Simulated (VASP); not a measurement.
# GeSe2 in VASP: a series of runs

GeSe2 is run at these levels: PBE+D3(BJ); tasks: single point.

Program: VASP 6.6.1. These are calculated values, not measurements. Logs are shortened: lines on timing, memory, paths and dates and some standing lists are left out, and cuts for length are marked.

**1. The cell of the first run**

The cell holds a slab with vacuum, 3 atoms: a = 3.583 Å, b = 3.583 Å, c = 32.000 Å, α = 90.00°, β = 90.00°, γ = 120.00°.

**2. Single point, PBE+D3(BJ)**

The input, INCAR:

```
ALGO     = Normal         # electronic algorithm
DIPOL    = 0.5 0.5 0.500
EDIFF    = 1E-6           # SCF threshold, eV
ENCUT    = 410            # plane-wave cutoff, eV
GGA      = PE             # functional
GGA_COMPAT= False        
IDIPOL   = 3            
ISIF     = 2              # what is computed and relaxed
ISMEAR   = 0              # smearing method
IVDW     = 12             # dispersion correction
LASPH    = True           # aspherical terms in the spheres
LCHARG   = False          # write CHGCAR
LDIPOL   = True         
LREAL    = False          # projectors in reciprocal space
LWAVE    = False          # write WAVECAR
NBANDS   = 20             # bands
NELM     = 120            # most SCF steps
NELMDL   = -8           
PREC     = Accurate       # precision mode
SIGMA    = 0.1            # smearing width, eV
```

The input, KPOINTS:

```
k-points
0
Gamma
  15 15 1
```

The input, POSCAR:

```
GeSe2
1.0
    3.5830428134      0.0000000000      0.0000000000
   -1.7915214067      3.1030060992      0.0000000000
    0.0000000000      0.0000000000     32.0000000000
Ge Se
1 2
Direct
    0.0000000000      0.0000000000      0.5000000000
    0.3333333333      0.6666666667      0.5476523046
    0.6666666667      0.3333333333      0.4523476954
```

Potentials or basis: VASP PAW PBE potentials, release 64 (Ge_d, Se).

Command:

```
$ cat potpaw_PBE.64/Ge_d/POTCAR potpaw_PBE.64/Se/POTCAR > POTCAR
$ mpirun -np 1 vasp_std > vasp.out
```

OUTCAR:

```text
EDIFF = 1E-6
   ENCUT = 410
   GGA = PE
   ISIF = 2
   ISMEAR = 0
   IVDW = 12
   LASPH = True
   LREAL = False
   NELM = 120
   NELMDL = -8
   PREC = Accurate
 IVDW          = 12

 ion  position               nearest neighbor table
   1  0.000  0.000  0.500-   2 2.57   3 2.57   2 2.57   3 2.57   3 2.57   2 2.57
   2  0.333  0.667  0.548-   1 2.57   1 2.57   1 2.57
   3  0.667  0.333  0.452-   1 2.57   1 2.57   1 2.57

  LATTYP: Found a hexagonal cell.
 ALAT       =     3.5830428134
 C/A-ratio  =     8.9309566384

  Lattice vectors:

 A1 = (   3.5830428134,   0.0000000000,   0.0000000000)
 A2 = (  -1.7915214067,   3.1030060992,   0.0000000000)
 A3 = (   0.0000000000,   0.0000000000,  32.0000000000)

Analysis of symmetry for initial positions (statically):
=====================================================================
 Subroutine PRICEL returns:
 Original cell was already a primitive cell.

 Routine SETGRP: Setting up the symmetry group for a
 hexagonal supercell.

 Subroutine GETGRP returns: Found 12 space group operations
 (whereof 12 operations were pure point group operations)
 out of a pool of 24 trial point group operations.

The static configuration has the point symmetry D_3d.

Analysis of symmetry for dynamics (positions and initial velocities):
=====================================================================
 Subroutine PRICEL returns:
 Original cell was already a primitive cell.

 Routine SETGRP: Setting up the symmetry group for a
 hexagonal supercell.

 Subroutine GETGRP returns: Found 12 space group operations
 (whereof 12 operations were pure point group operations)
 out of a pool of 24 trial point group operations.

The dynamic configuration has the point symmetry D_3d.

 Subroutine INISYM returns: Found 12 space group operations
 (whereof 12 operations are pure point group operations),
 and found     1 'primitive' translations

----------------------------------------------------------------------------------------

                                     Primitive cell

  volume of cell :     355.7825

  direct lattice vectors                    reciprocal lattice vectors
     3.583042813  0.000000000  0.000000000     0.279092395  0.161134069  0.000000000
    -1.791521407  3.103006099  0.000000000     0.000000000  0.322268139  0.000000000
     0.000000000  0.000000000 32.000000000     0.000000000  0.000000000  0.031250000

  length of vectors
     3.583042813  3.583042813 32.000000000     0.322268139  0.322268139  0.031250000

  position of ions in fractional coordinates (direct lattice)
     0.000000000  0.000000000  0.500000000
     0.333333333  0.666666667  0.547652305
     0.666666667  0.333333333  0.452347695

  ion indices of the primitive-cell ions
   primitive index   ion index
                 1           1
                 2           2
                 3           3

----------------------------------------------------------------------------------------

 KPOINTS: k-points

Automatic generation of k-mesh.
 Grid dimensions read from file:
 generate k-points for:   15   15    1

 Generating k-lattice:

  Cartesian coordinates                     Fractional coordinates (reciprocal lattice)
     0.018606160  0.010742271  0.000000000     0.066666667  0.000000000  0.000000000
     0.000000000  0.021484543  0.000000000     0.000000000  0.066666667  0.000000000
     0.000000000  0.000000000  0.031250000     0.000000000  0.000000000  1.000000000

  Length of vectors
     0.021484543  0.021484543  0.031250000

  Shift w.r.t. Gamma in fractional coordinates (k-lattice)
     0.000000000  0.000000000  0.000000000

 Subroutine IBZKPT returns following result:
 ===========================================

 Found     27 irreducible k-points:

 Following reciprocal coordinates:
            Coordinates               Weight
  0.000000  0.000000  0.000000      1.000000
  0.066667  0.000000  0.000000      6.000000
  0.133333  0.000000  0.000000      6.000000
  0.200000 -0.000000  0.000000      6.000000
  0.266667  0.000000  0.000000      6.000000
  0.333333  0.000000  0.000000      6.000000
[... 16 lines left out ...]
  0.333333  0.200000  0.000000     12.000000
  0.400000  0.200000  0.000000      6.000000
 [... further k-points ...]
   k-points           NKPTS =     27   k-points in BZ     NKDIM =     27   number of bands    NBANDS=     20
   number of dos      NEDOS =    301   number of ions     NIONS =      3
   total plane-waves  NPLWV = 124416
   dimension x,y,z NGX =    24 NGY =   24 NGZ =  216
   dimension x,y,z NGXF=    48 NGYF=   48 NGZF=  432
   ions per type =               1   2
   NGX,Y,Z   is equivalent  to a cutoff of  11.14, 11.14, 11.22 a.u.
   NGXF,Y,Z  is equivalent  to a cutoff of  22.27, 22.27, 22.44 a.u.
 SYSTEM =  unknown system
   PREC   = accura    normal or accurate (medium, high low for compatibility)
   ISTART =      0    job   : 0-new  1-cont  2-samecut
   ICHARG =      2    charge: 1-file 2-atom 10-const
   ISPIN  =      1    spin polarized calculation?
   LNONCOLLINEAR =      F non collinear calculations
   LSORBIT =      F    spin-orbit coupling
   LASPH  =      T    aspherical Exc in radial PAW
   ENCUT  =  410.0 eV  30.13 Ry    5.49 a.u.   5.92  5.92 52.83*2*pi/ulx,y,z
   NELM   =    120;   NELMIN=  2; NELMDL= -8     # of ELM steps
   EDIFF  = 0.1E-05   stopping-criterion for ELM
   LREAL  =      F    real-space projection
   EDIFFG = 0.1E-04   stopping-criterion for IOM
   NSW    =      0    number of steps for IOM
   IBRION =     -1    ionic relax: 0-MD 1-quasi-New 2-CG
   NFREE  =      0    steps in history (QN), initial steepest desc. (CG)
   ISIF   =      2    stress and relaxation
   ISYM   =      2    0-nonsym 1-usesym 2-fastsym
   POTIM  = 0.5000    time-step for ionic-motion
   TEBEG  =    0.0;   TEEND  =   0.0 temperature during run
   PSTRESS=    0.0 pullay stress
   NELECT =      26.0000    total number of electrons
   NUPDOWN=      -1.0000    fix difference up-down
   EMIN   =  10.00;   EMAX   =-10.00  energy-range for DOS
   EFERMI =   0.00;   METHOD = LEGACY
   ISMEAR =     0;   SIGMA  =   0.10  broadening in eV -4-tet -1-fermi 0-gaus
   EFERMI_NEDOS =   21; number of points for ismear=-14 and -15
   IALGO  =     38    algorithm
   IMIX   =      4    mixing-type and parameters
     AMIX     =   0.40;   BMIX     =  1.00
     AMIX_MAG =   1.60;   BMIX_MAG =  1.00
  volume/ion in A,a.u.               =     118.59       800.31
  Fermi-wavevector in a.u.,A,eV,Ry     =   0.684444  1.293411  6.373829  0.468463
  Thomas-Fermi vector in A             =   1.764098
   LORBIT       =      0    0 simple, 1 ext, 2 COOP (PROOUT), +10 PAW based schemes
   GGA     = PE    functional components
   LHFCALC =     F    Hartree Fock is set to
   AEXX    =    0.0000 exact exchange contribution
   IVDW    =    12    specifies the selected vdW correction
   LEPSILON=     F    determine dielectric tensor
   LRPA    =     F    only Hartree local field effects (RPA)
 non-spin polarized calculation
 Gauss-broadening in eV      SIGMA  =   0.10
  energy-cutoff  :      410.00
  volume of cell :      355.78
 maximum number of plane-waves:      6753
 NGX is ok and might be reduce to    24
   NGX = 11   NGY = 11   NGZ =105

 number of electron      26.0000040 magnetization

 dipolmoment           0.000000      0.000000     -0.000000 electrons x Angstroem

 Free energy of the ion-electron system (eV)
  ---------------------------------------------------
  ext. energy  EPLUGINS =         0.00000000
  ---------------------------------------------------
  free energy    TOTEN  =       -11.88306181 eV

  energy without entropy =      -11.87799358  energy(sigma->0) =      -11.88052770

 E-fermi :  -3.6884     XC(G=0):  -2.2222

 val. band max:       -3.7275794578   @ k =   0.0667   0.0000   0.0000
 cond. band min:      -3.6877001491   @ k =   0.1333   0.0000   0.0000
 fundamental gap:      0.0398793087
 Fermi energy:        -3.6884075934

 k-point     1 :       0.0000    0.0000    0.0000
  band No.  band energies     occupation
      1     -28.5086      2.00000
      2     -28.5086      2.00000
      3     -28.4826      2.00000
      4     -28.4826      2.00000
      5     -28.4811      2.00000
      6     -18.4368      2.00000
[... 12 lines left out ...]
     19       1.4598      0.00000
     20       1.8619      0.00000

 k-point     2 :       0.0667    0.0000    0.0000
  band No.  band energies     occupation
      1     -28.5091      2.00000
      2     -28.5080      2.00000
      3     -28.4831      2.00000
      4     -28.4826      2.00000
      5     -28.4807      2.00000
      6     -18.3824      2.00000
[... 12 lines left out ...]
     19       1.5141      0.00000
     20       1.9381      0.00000

 k-point     3 :       0.1333    0.0000    0.0000
  band No.  band energies     occupation
      1     -28.5106      2.00000
      2     -28.5062      2.00000
      3     -28.4843      2.00000
      4     -28.4825      2.00000
      5     -28.4794      2.00000
      6     -18.2208      2.00000
[... 12 lines left out ...]
     19       1.8512      0.00000
     20       2.1675      0.00000

 k-point     4 :       0.2000   -0.0000    0.0000
  band No.  band energies     occupation
      1     -28.5132      2.00000
      2     -28.5038      2.00000
      3     -28.4861      2.00000
      4     -28.4822      2.00000
      5     -28.4774      2.00000
      6     -17.9578      2.00000
[... 12 lines left out ...]
     19       2.3153      0.00000
     20       2.5312      0.00000

 k-point     5 :       0.2667    0.0000    0.0000
  band No.  band energies     occupation
      1     -28.5162      2.00000
      2     -28.5013      2.00000
      3     -28.4879      2.00000
      4     -28.4815      2.00000
      5     -28.4750      2.00000
      6     -17.6049      2.00000
[... 12 lines left out ...]
     19       2.8020      0.00000
     20       2.8885      0.00000

 k-point     6 :       0.3333    0.0000    0.0000
  band No.  band energies     occupation
      1     -28.5193      2.00000
      2     -28.4994      2.00000
      3     -28.4896      2.00000
      4     -28.4803      2.00000
      5     -28.4727      2.00000
      6     -17.1842      2.00000
[... 12 lines left out ...]
     19       2.9939      0.00000
     20       3.3694      0.00000

 k-point     7 :       0.4000   -0.0000    0.0000
  band No.  band energies     occupation
      1     -28.5219      2.00000
      2     -28.4982      2.00000
      3     -28.4908      2.00000
      4     -28.4791      2.00000
      5     -28.4708      2.00000
      6     -16.7384      2.00000
[... 12 lines left out ...]
     19       3.5647      0.00000
     20       4.0466      0.00000
[... 277 lines left out ...]
 k-point    20 :       0.4000    0.1333    0.0000
  band No.  band energies     occupation
      1     -28.5205      2.00000
      2     -28.5004      2.00000
      3     -28.4900      2.00000
      4     -28.4796      2.00000
      5     -28.4699      2.00000
      6     -16.2597      2.00000
[... 12 lines left out ...]
     19       4.5741      0.00000
     20       5.0067      0.00000

 k-point    21 :       0.2000    0.2000    0.0000
  band No.  band energies     occupation
      1     -28.5164      2.00000
      2     -28.5024      2.00000
      3     -28.4880      2.00000
      4     -28.4822      2.00000
      5     -28.4721      2.00000
      6     -17.0907      2.00000
[... 12 lines left out ...]
     19       3.3458      0.00000
     20       3.7102      0.00000

 k-point    22 :       0.2667    0.2000    0.0000
  band No.  band energies     occupation
      1     -28.5170      2.00000
      2     -28.5028      2.00000
      3     -28.4882      2.00000
      4     -28.4819      2.00000
      5     -28.4708      2.00000
      6     -16.6833      2.00000
[... 12 lines left out ...]
     19       3.7117      0.00000
     20       4.0611      0.00000

 k-point    23 :       0.3333    0.2000    0.0000
  band No.  band energies     occupation
      1     -28.5174      2.00000
      2     -28.5032      2.00000
      3     -28.4884      2.00000
      4     -28.4813      2.00000
      5     -28.4701      2.00000
      6     -16.2973      2.00000
[... 12 lines left out ...]
     19       4.3683      0.00000
     20       4.7315      0.00000

 k-point    24 :       0.4000    0.2000    0.0000
  band No.  band energies     occupation
      1     -28.5176      2.00000
      2     -28.5034      2.00000
      3     -28.4884      2.00000
      4     -28.4810      2.00000
      5     -28.4699      2.00000
      6     -16.0810      2.00000
[... 12 lines left out ...]
     19       5.1162      0.00000
     20       5.1988      0.00000

 [... further k-points ...]

------------------------ aborting loop because EDIFF is reached ----------------------------------------

 vacuum level on the upper side and lower side of the slab       (xc-potential included)        -0.008        -0.008

 Edisp (eV)   -0.76435

 E8    (eV) :    -0.3444

  FORCE on cell =-STRESS in cart. coord.  units (eV):
  Direction    XX          YY          ZZ          XY          YZ          ZX
  --------------------------------------------------------------------------------------
  -------------------------------------------------------------------------------------
  Total       0.04982     0.04982    -0.17846     0.00000     0.00000     0.00000
  in kB       0.22434     0.22434    -0.80366     0.00000     0.00000     0.00000
  external pressure =       -0.12 kB  Pullay stress =        0.00 kB

 VOLUME and BASIS-vectors are now :
 -----------------------------------------------------------------------------
  energy-cutoff  :      410.00
  volume of cell :      355.78
      direct lattice vectors                 reciprocal lattice vectors
     3.583042813  0.000000000  0.000000000     0.279092395  0.161134069  0.000000000
    -1.791521407  3.103006099  0.000000000     0.000000000  0.322268139  0.000000000
     0.000000000  0.000000000 32.000000000     0.000000000  0.000000000  0.031250000

 POSITION                                       TOTAL-FORCE (eV/Angst)
 -----------------------------------------------------------------------------------
      0.00000      0.00000     16.00000        -0.000000      0.000000      0.000000
     -0.00000      2.06867     17.52487         0.000000      0.000000     -0.036584
      1.79152      1.03434     14.47513         0.000000      0.000000      0.036584
 -----------------------------------------------------------------------------------
    total drift:                                0.000000     -0.000000      0.000000

  FREE ENERGIE OF THE ION-ELECTRON SYSTEM (eV)
  ---------------------------------------------------
  free  energy   TOTEN  =       -12.6474123386 eV

  energy  without entropy=      -12.6423441104  energy(sigma->0) =      -12.64487822

 vacuum level on the upper side and lower side of the slab         1.799         1.799
```

Wall time 2.1 min (1 thread of Intel Xeon 8481C, shared host); peak memory 0.43 GiB.

What came out:

```
Free energy                : -12.6474 eV
Largest force              : 0.037 eV/Å
Band gap on the k mesh     : zero (bands 13 and 14 overlap by 0.08 eV)
Dispersion energy per atom : -0.255 eV
```

Forces in eV/Å, atoms in the order of the input:
```
Ge   0.000  0.000  0.000
Se   0.000  0.000 -0.037
Se   0.000  0.000  0.037
```

**3. Single point, PBE+D3(BJ)**

This run uses another cell than the first one.

The input, INCAR:

```
PREC = Accurate ; ENCUT = 410
EDIFF = 1E-6 ; ISMEAR = 0
SIGMA = 0.1 ; LREAL = False
LASPH = True ; NELM = 120
ALGO = Normal ; ISIF = 2
LWAVE = False ; LCHARG = False
LDIPOL = True ; IDIPOL = 3
DIPOL = 0.5 0.5 0.500 ; GGA = PE
IVDW = 12 ; NBANDS = 20
GGA_COMPAT = False ; NELMDL = -8
```

The input, KPOINTS:

```
Automatic mesh
0
Gamma
  9 9 1
```

The input, POSCAR:

```
GeSe2
1.0
    3.2821152000      0.0000000000      0.0000000000
   -1.6410576000      2.8423951413      0.0000000000
    0.0000000000      0.0000000000     32.0000000000
Ge Se
1 2
Direct
    0.0000000000      0.0000000000      0.5000000000
    0.3333333333      0.6666666667      0.5434962861
    0.6666666667      0.3333333333      0.4565037139
```

Potentials or basis: VASP PAW PBE potentials, release 64 (Ge_d, Se).

Command:

```
$ cat potpaw_PBE.64/Ge_d/POTCAR potpaw_PBE.64/Se/POTCAR > POTCAR
$ mpirun -np 1 vasp_std > vasp.out
```

Wall time 91 s (1 thread of Intel Xeon 8481C, shared host); peak memory 0.35 GiB.

The run converged. Its results:

```
Free energy                : -11.3283 eV
Largest force              : 3.661 eV/Å
Band gap on the k mesh     : zero (bands 13 and 14 overlap by 0.08 eV)
Dispersion energy per atom : -0.313 eV
```

Forces in eV/Å, atoms in the order of the input:
```
Ge   0.000  0.000  0.000
Se   0.000  0.000  3.661
Se   0.000  0.000 -3.661
```

Levels at points of the mesh, in eV from the Fermi level:
| k point | band 10 | band 11 | band 12 | band 13 | band 14 | band 15 | band 16 | band 17 |
| --- | --- | --- | --- | --- | --- | --- | --- | --- |
| (0.00, 0.00, 0.00) | -0.81 | -0.81 | -0.21 | -0.21 | 2.72 | 3.91 | 4.57 | 4.57 |

[end of part 1 of 2]

The gap in the log of VASP goes by the Fermi energy; the results here count the filled bands.